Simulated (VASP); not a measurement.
A run of VASP 6.6.1 is set up as follows.

File INCAR:

```
SYSTEM = ZrO2
PREC = Accurate
ENCUT = 600
EDIFF = 1E-6
ISMEAR = -1
SIGMA = 0.05
LREAL = .False.
LASPH = .True.
NELM = 120
ALGO = Normal
ISIF = 2
LWAVE = .False.
LCHARG = .False.
GGA = PE
NBANDS = 60
GGA_COMPAT = .False.
```

KPOINTS

```
Automatic mesh
0
Gamma
  4 4 4
  0 0 0
```

POSCAR

```
ZrO2
1.0
    5.1487000000     -0.1029740000      0.0000000000
   -0.1040460000      5.2023000000      0.0000000000
   -0.8477618041      0.0169552361      5.2551587544
Zr O
4 8
Direct
    0.2762000000      0.4603000000      0.7090000000
    0.7238000000      0.9603000000      0.7910000000
    0.7238000000      0.5397000000      0.2910000000
    0.2762000000      0.0397000000      0.2090000000
    0.0694000000      0.1685000000      0.8463000000
    0.9306000000      0.6685000000      0.6537000000
    0.9306000000      0.8315000000      0.1537000000
    0.0694000000      0.3315000000      0.3463000000
    0.4490000000      0.7441000000      0.9792000000
    0.5510000000      0.2441000000      0.5208000000
    0.5510000000      0.2559000000      0.0208000000
    0.4490000000      0.7559000000      0.4792000000
```

Potentials or basis: VASP PAW PBE potentials, release 64 (Zr_sv, O).

Launch:

```bash
$ cat potpaw_PBE.64/Zr_sv/POTCAR potpaw_PBE.64/O/POTCAR > POTCAR
$ mpirun -np 1 vasp_std > vasp.out
```

(1) Predict the band gap on the k mesh.

(2) Estimate the pressure.

(3) Predict the largest force.

Results:

(1) 3.66 eV (least direct gap 3.73 eV).

(2) 5.5 GPa.

(3) 0.576 eV/Å.

Caveat: the cell stands under pressure.

The PBE single point behind this (12 atoms in its input) took 12 min (wall time) on one MPI rank of Intel Xeon 8259CL. The host was shared with other jobs, which can slow a run.
